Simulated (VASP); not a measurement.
Wanted: the native input for a VASP 6.6.1 run.

| Quantity | Value |
| --- | --- |
| Task | single point |
| Functional | LDA |
| Potentials or basis | VASP PAW LDA potentials, release 64 (B, N) |
| Cutoff | 600 eV |
| k mesh | 12 × 12 × 6 |
| Occupations | gaussian, width 0.01 eV |
| Spin | no spin polarisation |
| Dipole correction | no |
| Further INCAR settings | ALGO = Normal; EDIFF = 1e-06; NBANDS = 16 |

The structure of BN lies in POSCAR:

```
BN
1.0
    2.4900894273      0.0000000000      0.0000000000
   -1.2450447136      2.1564806978      0.0000000000
    0.0000000000      0.0000000000      4.1229832434
B N
2 2
Direct
    0.6666666667      0.3333333333      0.0000000000
    0.3333333333      0.6666666667      0.5000000000
    0.6666666667      0.3333333333      0.3750000000
    0.3333333333      0.6666666667      0.8750000000
```

One way to write it, as run:

INCAR

```
PREC = Accurate
ENCUT = 600
EDIFF = 1E-6
ISMEAR = 0
SIGMA = 0.01
LREAL = False
LASPH = True
NELM = 120
ALGO = Normal
ISIF = 2
LWAVE = False
LCHARG = False
NBANDS = 16
GGA_COMPAT = False
```

KPOINTS

```
Automatic mesh
0
Gamma
  12 12 6
```

Potentials or basis: VASP PAW LDA potentials, release 64 (B, N).

Run with:

```bash
$ cat potpaw_LDA.64/B/POTCAR potpaw_LDA.64/N/POTCAR > POTCAR
$ mpirun -np 1 vasp_std > vasp.out
```

Results of the run:

| Property | Result |
| --- | --- |
| Pressure | 17.7 GPa |
| Largest force | 0.104 eV/Å |
| Band gap on the k mesh | 4.87 eV (least direct gap 8.48 eV) |

Caveat: the cell stands under pressure.

It took 20 s on 1 thread of Intel Xeon 8481C, with other jobs on the host, peak memory 0.14 GiB.
